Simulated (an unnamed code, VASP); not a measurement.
One calculation of CsCl, two programs

The input INCAR:

```
SYSTEM = CsCl
ALGO = Normal
EDIFF = 1E-7
EDIFFG = -0.002
ENCUT = 500
GGA = RP
GGA_COMPAT = .False.
IBRION = 2
ISIF = 3
ISMEAR = 0
LASPH = .True.
LCHARG = .False.
LREAL = .False.
LWAVE = .False.
NELM = 120
NELMIN = 4
NSW = 100
PREC = Accurate
SIGMA = 0.01
```

File KPOINTS:

```
k-points
0
Gamma
  6 6 6
  0 0 0
```

The input POSCAR:

```
CsCl
1.0
    4.1230000000      0.0000000000      0.0000000000
    0.0000000000      4.1230000000      0.0000000000
    0.0000000000      0.0000000000      4.1230000000
Cs Cl
1 1
Direct
    0.0000000000      0.0000000000      0.0000000000
    0.5000000000      0.5000000000      0.5000000000
```

Input for the unnamed code:

```yaml
crystal:
  lattice:
    - [4.123, 0.0, 0.0]
    - [0.0, 4.123, 0.0]
    - [0.0, 0.0, 4.123]
  atoms:
    - { symbol: Cs, position: [0.0, 0.0, 0.0] }
    - { symbol: Cl, position: [0.5, 0.5, 0.5] }
kpoints:
  mp_grid: { grid: [6, 6, 6] }
scf:
  occupations: { method: fixed }
  eigensolver: { kind: davidson }
hamiltonian:
  xc: rpbe
  pseudopotentials: { kind: paw }
relax:
  f_tol: 0.002
  max_steps: 80
  cell: {}
output:
  forces: true
  stress: true
```

Alike in both runs: task relaxation of cell and atoms; functional RPBE; k mesh 6 × 6 × 6; no spin polarisation.

```csv
,VASP,unnamed code
version,VASP 6.6.1,unnamed code
potentials or method,"VASP PAW PBE potentials, release 64 (Cs_sv, Cl)","PAW with the unnamed code's default frozen-core files, scalar-relativistic"
plane-wave cutoff (eV),500,420
occupations,"gaussian, width 0.01 eV",fixed
valence electrons in the cell,16,16
```

VASP gave:

* relaxed volume (Å³/atom): 42.08
* relaxed cell length with the largest relative difference (Å): 4.382

Task: Which values does the unnamed code return?

Result: Relaxed volume (Å³/atom): 42.21; relaxed cell length with the largest relative difference (Å): 4.387.

VASP's potentials were made for PBE, not for RPBE.

Neither program's run includes spin-orbit coupling. Noted on VASP's run: the volume moved by over 15 %.

Run times:

- unnamed code: 6.9 s of wall time on 1 thread of an Arm Neoverse V1, started by `dft run input.yaml --threads 1 --pin off --max-ram 3072MiB --backend cpu --events-out ev --progress --plain --runs-dir out`.

Each time is that of a single run on a shared host, so it is rough. The unnamed code's time covers its whole relaxation, of 5 steps. The unnamed code was a development build. These times show the scale of the cost.
